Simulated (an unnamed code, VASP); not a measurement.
CdTe in VASP and in the unnamed code

```
Cd Te
1.0
     4.62467    0.00000    0.00000
    -2.31233    4.00508    0.00000
     0.00000    0.00000   10.49998
Cd Te
3 3
Direct
  0.00000 0.49363 0.66667
  0.50637 0.50637 0.00000
  0.49363 0.00000 0.33333
  0.00000 0.49712 0.16667
  0.50288 0.50288 0.50000
  0.49712 0.00000 0.83333
```

Alike in both runs: task relaxation of cell and atoms; functional PBEsol; k mesh 8 × 8 × 4; occupations gaussian, width 0.05 eV; no spin polarisation.

|  | VASP | unnamed code |
| --- | --- | --- |
| version | VASP 6.6.1 | unnamed code |
| potentials or method | VASP PAW PBE potentials, release 64 (Cd, Te), cutoff 600 eV | scalar-relativistic, plane waves, PAW |
| valence electrons in the cell | 54 | 108 |

|  | VASP | unnamed code | unnamed code less VASP |
| --- | --- | --- | --- |
| gap on the k mesh at the Fermi level, each at its own relaxed structure (eV) | 0.09 | 0.10 | +0.008 |
| relaxed volume (Å³/atom) | 30.41 | 30.30 | -0.110 |
| relaxed cell length with the largest relative difference (Å) | 4.532 | 4.521 | -0.0105 |

VASP's potentials were made for PBE, not for PBEsol. VASP's potentials hold 54 valence electrons a cell and the unnamed code's 108, so a difference there can come from the potentials and not from the codes.

Spin-orbit coupling is off throughout.

Cost of the runs:

|  | VASP | unnamed code |
| --- | --- | --- |
| wall time | not given | 45 s |
| run on | 1 core | 4 threads |
| processor | Intel Xeon 6975P-C (Granite Rapids) | Arm Neoverse V2 |
| launch command | `mpirun -np 1 vasp_std > vasp.out` | `dft run input.yaml --threads 4 --pin off --max-ram 10240MiB --backend cpu --events-out ev --progress --plain --runs-dir out` |

Each run was timed once on a host shared with other jobs, which can slow it. The unnamed code's time covers its whole relaxation, of 5 steps. The unnamed code was a development build.
